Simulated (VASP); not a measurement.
# RbBr (P6_3/mmc) in VASP: settings compared

The runs below take RbBr through dielectric tensor, vibrations by perturbation theory, with PBE, PBEsol.

All numbers are computed with VASP 6.6.1; they aren't measurements. Logs are shortened: lines on timing, memory, paths and dates and some standing lists are left out, and cuts for length are marked.

**1. The cell of the first run**

The structure is hexagonal, space group P6_3/mmc (No. 194). The conventional cell has a = 4.771 Å, b = 4.771 Å, c = 8.410 Å, α = 90.00°, β = 90.00°, γ = 120.00°. Rb (site symmetry -3m) has 6 Br at 3.47 Å and 8 Rb at 4.21 to 4.77 Å within 4.8 Å. Br (site symmetry -6m2) has 6 Rb at 3.47 Å and 6 Br at 4.77 Å within 4.8 Å.

**2. Dielectric tensor, PBE**

Input file INCAR:

```
PREC     = Accurate       # precision mode
ENCUT    = 520            # plane-wave cutoff, eV
EDIFF    = 1E-8           # SCF threshold, eV
ISMEAR   = 0              # smearing method
SIGMA    = 0.01           # smearing width, eV
LREAL    = F              # projectors in reciprocal space
LASPH    = T              # aspherical terms in the spheres
NELM     = 100            # most SCF steps
ALGO     = Normal         # electronic algorithm
ISIF     = 2              # what is computed and relaxed
LWAVE    = F              # write WAVECAR
LCHARG   = F              # write CHGCAR
GGA      = PE             # functional
LEPSILON = T              # dielectric tensor by DFPT
```

Input file KPOINTS:

```
Automatic mesh
0
Gamma
  6 6 4
```

Input file POSCAR:

```
RbBr
1.0
    4.7710910955      0.0000000000      0.0000000000
   -2.3855455477      4.1318860925      0.0000000000
    0.0000000000      0.0000000000      8.4101528072
Rb Br
2 2
Direct
    0.0000000000      0.0000000000      0.0000000000
    0.0000000000      0.0000000000      0.5000000000
    0.3333333333      0.6666666667      0.2500000000
    0.6666666667      0.3333333333      0.7500000000
```

Potentials or basis: VASP PAW PBE potentials, release 64 (Rb_sv, Br).

Command:

```console
$ cat potpaw_PBE.64/Rb_sv/POTCAR potpaw_PBE.64/Br/POTCAR > POTCAR
$ mpirun -np 1 vasp_std > vasp.out
```

OUTCAR:

```text
PREC = Accurate
   ENCUT = 520
   EDIFF = 1E-8
   ISMEAR = 0
   LREAL = F
   LASPH = T
   NELM = 100
   ISIF = 2
   GGA = PE
   LEPSILON = T

 ion  position               nearest neighbor table
   1  0.000  0.000  0.000-   3 3.47   4 3.47   3 3.47   4 3.47   4 3.47   3 3.47   2 4.21   2 4.21

   2  0.000  0.000  0.500-   3 3.47   4 3.47   3 3.47   4 3.47   4 3.47   3 3.47   1 4.21   1 4.21

   3  0.333  0.667  0.250-   1 3.47   2 3.47   1 3.47   2 3.47   1 3.47   2 3.47
   4  0.667  0.333  0.750-   1 3.47   2 3.47   1 3.47   2 3.47   1 3.47   2 3.47

  LATTYP: Found a hexagonal cell.
 ALAT       =     4.7710910955
 C/A-ratio  =     1.7627315511

  Lattice vectors:

 A1 = (   4.7710910955,   0.0000000000,   0.0000000000)
 A2 = (  -2.3855455477,   4.1318860925,   0.0000000000)
 A3 = (   0.0000000000,   0.0000000000,   8.4101528072)

Analysis of symmetry for initial positions (statically):
=====================================================================
 Subroutine PRICEL returns:
 Original cell was already a primitive cell.

 Routine SETGRP: Setting up the symmetry group for a
 hexagonal supercell.

 Subroutine GETGRP returns: Found 24 space group operations
 (whereof 12 operations were pure point group operations)
 out of a pool of 24 trial point group operations.

The static configuration has the point symmetry D_3d.
 The point group associated with its full space group is D_6h.

Analysis of symmetry for dynamics (positions and initial velocities):
=====================================================================
 Subroutine PRICEL returns:
 Original cell was already a primitive cell.

 Routine SETGRP: Setting up the symmetry group for a
 hexagonal supercell.

 Subroutine GETGRP returns: Found 24 space group operations
 (whereof 12 operations were pure point group operations)
 out of a pool of 24 trial point group operations.

The dynamic configuration has the point symmetry D_3d.
 The point group associated with its full space group is D_6h.

 Subroutine INISYM returns: Found 24 space group operations
 (whereof 12 operations are pure point group operations),
 and found     1 'primitive' translations

----------------------------------------------------------------------------------------

                                     Primitive cell

  volume of cell :     165.7944

  direct lattice vectors                    reciprocal lattice vectors
     4.771091096  0.000000000  0.000000000     0.209595663  0.121010112  0.000000000
    -2.385545548  4.131886093  0.000000000     0.000000000  0.242020225  0.000000000
     0.000000000  0.000000000  8.410152807     0.000000000  0.000000000  0.118903904

  length of vectors
     4.771091096  4.771091095  8.410152807     0.242020225  0.242020225  0.118903904

  position of ions in fractional coordinates (direct lattice)
     0.000000000  0.000000000  0.000000000
     0.000000000  0.000000000  0.500000000
     0.333333333  0.666666667  0.250000000
     0.666666667  0.333333333  0.750000000

  ion indices of the primitive-cell ions
   primitive index   ion index
                 1           1
                 2           2
                 3           3
                 4           4

----------------------------------------------------------------------------------------

 KPOINTS: Automatic mesh

Automatic generation of k-mesh.
 Grid dimensions read from file:
 generate k-points for:    6    6    4

 Generating k-lattice:

  Cartesian coordinates                     Fractional coordinates (reciprocal lattice)
     0.034932610  0.020168352  0.000000000     0.166666667  0.000000000  0.000000000
     0.000000000  0.040336704  0.000000000     0.000000000  0.166666667  0.000000000
[... 82 lines left out ...]
   IVDW    =     0    specifies the selected vdW correction
   LEPSILON=     T    determine dielectric tensor
   LRPA    =     F    only Hartree local field effects (RPA)
 non-spin polarized calculation
 Gauss-broadening in eV      SIGMA  =   0.01
  energy-cutoff  :      520.00
  volume of cell :      165.79
 maximum number of plane-waves:      4503
 NGX is ok and might be reduce to    36

--------------------------------------- Ionic step        1  -------------------------------------------

 number of electron      32.0000004 magnetization

 E-fermi :  -1.7065     XC(G=0):  -7.1167

 val. band max:       -1.7990874022   @ k =   0.0000   0.0000   0.0000
 cond. band min:       2.4330573026   @ k =   0.0000   0.0000   0.0000
 fundamental gap:      4.2321447048
 Fermi energy:        -1.7065049614

 k-point     1 :       0.0000    0.0000    0.0000
  band No.  band energies     occupation
      1     -26.4266      2.00000
      2     -26.4100      2.00000
      3     -14.0599      2.00000
      4     -13.9998      2.00000
      5     -10.5199      2.00000
      6     -10.5032      2.00000
[... 472 lines left out ...]
     19       5.5924      0.00000
     20       5.5924      0.00000

  FORCE on cell =-STRESS in cart. coord.  units (eV):
  Direction    XX          YY          ZZ          XY          YZ          ZX
  --------------------------------------------------------------------------------------
  -------------------------------------------------------------------------------------
  Total        0.5867022      0.5867022      0.6279561      0.0000000      0.0000000      0.0000000
  in kB        5.6696778      5.6696778      6.0683406      0.0000000      0.0000000      0.0000000
  external PRESSURE =       5.8025654 kB  Pullay stress =       0.0000000 kB

 VOLUME and BASIS-vectors are now :
 -----------------------------------------------------------------------------
  energy-cutoff  :      520.00
  volume of cell :      165.79
      direct lattice vectors                 reciprocal lattice vectors
     4.771091096  0.000000000  0.000000000     0.209595663  0.121010112  0.000000000
    -2.385545548  4.131886093  0.000000000     0.000000000  0.242020225  0.000000000
     0.000000000  0.000000000  8.410152807     0.000000000  0.000000000  0.118903904

 POSITION                                       TOTAL-FORCE (eV/Angst)
 -----------------------------------------------------------------------------------
      0.00000      0.00000      0.00000        -0.000000      0.000000      0.000000
      0.00000      0.00000      4.20508        -0.000000      0.000000      0.000000
     -0.00000      2.75459      2.10254        -0.000000      0.000000     -0.000000
      2.38555      1.37730      6.30761         0.000000      0.000000      0.000000
 -----------------------------------------------------------------------------------
    total drift:                               -0.000000      0.000000     -0.000000

  FREE ENERGIE OF THE ION-ELECTRON SYSTEM (eV)
  ---------------------------------------------------
  free  energy   TOTEN  =       -12.1190463488 eV

  energy  without entropy=      -12.1190463488  energy(sigma->0) =      -12.11904635

 HEAD OF MICROSCOPIC STATIC DIELECTRIC TENSOR (INDEPENDENT PARTICLE, excluding Hartree and local field effects)
 ------------------------------------------------------
           2.767004     0.000000    -0.000000
           0.000000     2.767004     0.000000
           0.000000     0.000000     2.813341
 ------------------------------------------------------

 Free energy of the ion-electron system (eV)
  ---------------------------------------------------
  ---------------------------------------------------
  free energy    TOTEN  =        -0.79100931 eV

  energy without entropy =       -0.79100931

------------------------ aborting loop because EDIFF is reached ----------------------------------------

--------------------------------------- Ionic step        2  -------------------------------------------

------------------------ aborting loop because EDIFF is reached ----------------------------------------

--------------------------------------- Ionic step        3  -------------------------------------------

 Free energy of the ion-electron system (eV)
  ---------------------------------------------------
  ---------------------------------------------------
  free energy    TOTEN  =        -0.81792926 eV

  energy without entropy =       -0.81792926

------------------------ aborting loop because EDIFF is reached ----------------------------------------

 PIEZOELECTRIC TENSOR FIELD DIRECTION 3  (e Angst)
 -----------------------------------------------------------------------------
     0.00003 -0.00000  0.00000           ( -0.00000 -0.00000  0.00000)
     0.00000  0.00003  0.00000           ( -0.00000 -0.00000 -0.00000)
     0.00000 -0.00000  0.00008           (  0.00000 -0.00000  0.00000)

 PIEZOELECTRIC TENSOR FIELD DIRECTION 3  (C/m^2)
 -----------------------------------------------------------------------------
     0.00000 -0.00000  0.00000
     0.00000  0.00000  0.00000
     0.00000 -0.00000  0.00001

 MACROSCOPIC STATIC DIELECTRIC TENSOR (including local field effects in DFT)
 ------------------------------------------------------
           2.499912     0.000000     0.000000
           0.000000     2.499912    -0.000000
           0.000000     0.000000     2.547063
 ------------------------------------------------------

 PIEZOELECTRIC TENSOR (including local field effects)  for field in x, y, z        (e  Angst)
          XX          YY          ZZ          XY          YZ          ZX
  --------------------------------------------------------------------------------
  x     0.00000     0.00000     0.00000     0.00000     0.00000     0.00000
  y     0.00000     0.00000     0.00000     0.00000     0.00000     0.00000
  z     0.00000     0.00000     0.00000     0.00000     0.00000     0.00000

 PIEZOELECTRIC TENSOR (including local field effects)  for field in x, y, z        (C/m^2)
          XX          YY          ZZ          XY          YZ          ZX
  --------------------------------------------------------------------------------
  x     0.00000     0.00000     0.00000     0.00000     0.00000     0.00000
  y     0.00000     0.00000     0.00000     0.00000     0.00000     0.00000
  z     0.00000     0.00000     0.00000     0.00000     0.00000     0.00000

 BORN EFFECTIVE CHARGES (including local field effects) (in |e|, cummulative output)
 ---------------------------------------------------------------------------------
 ion    1
    1     1.13873     0.00000     0.00000
    2     0.00000     1.13873    -0.00000
    3     0.00000    -0.00000     1.21130
 ion    2
    1     1.13873     0.00000    -0.00000
    2     0.00000     1.13873     0.00000
    3    -0.00000     0.00000     1.21130
 ion    3
    1    -1.13873    -0.00000     0.00000
    2    -0.00000    -1.13873     0.00000
    3     0.00000    -0.00000    -1.21130
 ion    4
    1    -1.13873    -0.00000     0.00000
    2    -0.00000    -1.13873     0.00000
    3     0.00000     0.00000    -1.21130
```

It took 13 min on 1 thread of Intel Xeon Platinum 8488C (Sapphire Rapids), shared host; peak memory 0.56 GiB.

What came out:

```
Band gap on the k mesh                  : 4.23 eV
Electronic dielectric tensor (diagonal) : 2.50, 2.50, 2.55
Born charges (mean of the diagonal)     : Rb +1.16; Br -1.16 e
```

Levels at points of the mesh, in eV from the valence-band top:
| k point | band 13 | band 14 | band 15 | band 16 | band 17 | band 18 | band 19 | band 20 |
| --- | --- | --- | --- | --- | --- | --- | --- | --- |
| (0.00, 0.00, 0.00) | -0.27 | -0.13 | 0.00 | 0.00 | 4.23 | 6.30 | 6.68 | 7.57 |
| (0.50, 0.00, 0.00) | -0.47 | -0.34 | -0.32 | -0.15 | 5.84 | 6.73 | 6.94 | 7.21 |
| (0.00, 0.00, 0.50) | -0.14 | -0.14 | -0.14 | -0.14 | 5.40 | 5.40 | 6.97 | 6.97 |
| (0.50, 0.00, 0.50) | -0.37 | -0.37 | -0.25 | -0.25 | 6.44 | 6.44 | 6.83 | 6.83 |

Electronic dielectric tensor:
```
2.50 0.00 0.00
0.00 2.50 0.00
0.00 0.00 2.55
```

Born effective charge tensors (e):
atom 1, Rb
```
1.14 0.00 0.00
0.00 1.14 0.00
0.00 0.00 1.21
```
atom 2, Rb
```
1.14 0.00 0.00
0.00 1.14 0.00
0.00 0.00 1.21
```
atom 3, Br
```
-1.14  0.00  0.00
 0.00 -1.14  0.00
 0.00  0.00 -1.21
```
atom 4, Br
```
-1.14  0.00  0.00
 0.00 -1.14  0.00
 0.00  0.00 -1.21
```

A k mesh can miss the band edges.

[end of part 1 of 2]
